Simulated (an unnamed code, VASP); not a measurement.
## YbGe2Pd3 in VASP and in the unnamed code

Contents of INCAR:

```
SYSTEM = YbGe2Pd3
ALGO = All
EDIFF = 1E-6
ENCUT = 690
GGA = PE
GGA_COMPAT = .FALSE.
ISEARCH = 1
ISIF = 2
ISMEAR = 0
KPAR = 4
LASPH = .TRUE.
LCHARG = .FALSE.
LMAXMIX = 6
LREAL = .FALSE.
LWAVE = .FALSE.
NBANDS = 50
NELM = 300
PREC = Accurate
SIGMA = 0.1
```

The input KPOINTS:

```
k-points
0
G
  4 4 6
  0 0 0
```

File POSCAR:

```
YbGe2Pd3
1.0
    3.1035708700     -4.7327077600      0.0000000000
    3.1035708700      4.7327077600      0.0000000000
    0.0000000000      0.0000000000      3.0892845700
Yb Ge Pd
1 2 3
Direct
    0.5000000000      0.5000000000      0.0000000000
    0.2156325000      0.7843675000      0.0000000000
    0.7843675000      0.2156325000      0.0000000000
    0.0000000000      0.0000000000      0.0000000000
    0.5000000000      0.0000000000      0.5000000000
    0.0000000000      0.5000000000      0.5000000000
```

Input for the unnamed code:

```yaml
crystal:
  lattice:
    - [3.10357087, -4.73270776, 0.0]
    - [3.10357087, 4.73270776, 0.0]
    - [0.0, 0.0, 3.08928457]
  atoms:
    - { symbol: Yb, position: [0.5, 0.5, 0.0] }
    - { symbol: Ge, position: [0.2156325, 0.7843675, 0.0] }
    - { symbol: Ge, position: [0.7843675, 0.2156325, 0.0] }
    - { symbol: Pd, position: [0.0, 0.0, 0.0] }
    - { symbol: Pd, position: [0.5, 0.0, 0.5] }
    - { symbol: Pd, position: [0.0, 0.5, 0.5] }
basis:
  ecutwfc: 420
kpoints:
  mp_grid: { grid: [4, 4, 6] }
hamiltonian:
  xc: pbe
scf:
  occupations: { method: gaussian, width: 0.1 }
  lower_state_search: "off"
output:
  forces: true
  stress: true
  eigenvalues: true
```

Change from the starting cell: species swapped into the NaH2Pd3 type (Cmmm, No. 65).

Alike in both runs: task single point; functional PBE; k mesh 4 × 4 × 6; occupations gaussian, width 0.1 eV; no spin polarisation.

```csv
,VASP,unnamed code
version,VASP 6.6.1,unnamed code
potentials or method,"VASP PAW PBE potentials, release 64 (Yb, Ge_d, Pd)","scalar-relativistic, plane waves, PAW"
plane-wave cutoff (eV),690,420
valence electrons in the cell,82,106
```

The unnamed code gave:

```
gap on the k mesh at the Fermi level (eV) : none
rms of the force components (eV/Å)        : 1.403
```

Q: Which values does VASP return?

A: gap on the k mesh at the Fermi level (eV): none; rms of the force components (eV/Å): 1.432.

Atom by atom the forces differ by 0.029 eV/Å (rms over components). A gap of «none» marks a metal or a gap that the smearing closes. With one functional, cell and mesh, what is left measures potentials, basis and numerics. VASP's potentials hold 82 valence electrons a cell and the unnamed code's 106, so a difference there can come from the potentials and not from the codes.

Spin-orbit coupling is off throughout.

Run times:

- unnamed code: 23 s of wall time on 1 thread of an Arm Neoverse N1, started by `dft run input.yaml --threads 1 --pin off --max-ram 2560MiB --backend cpu --events-out ev --progress --plain --runs-dir out`.

Each run was timed once on a shared host, so it is rough. A time includes anything else that the run computed. The unnamed code was a development build.
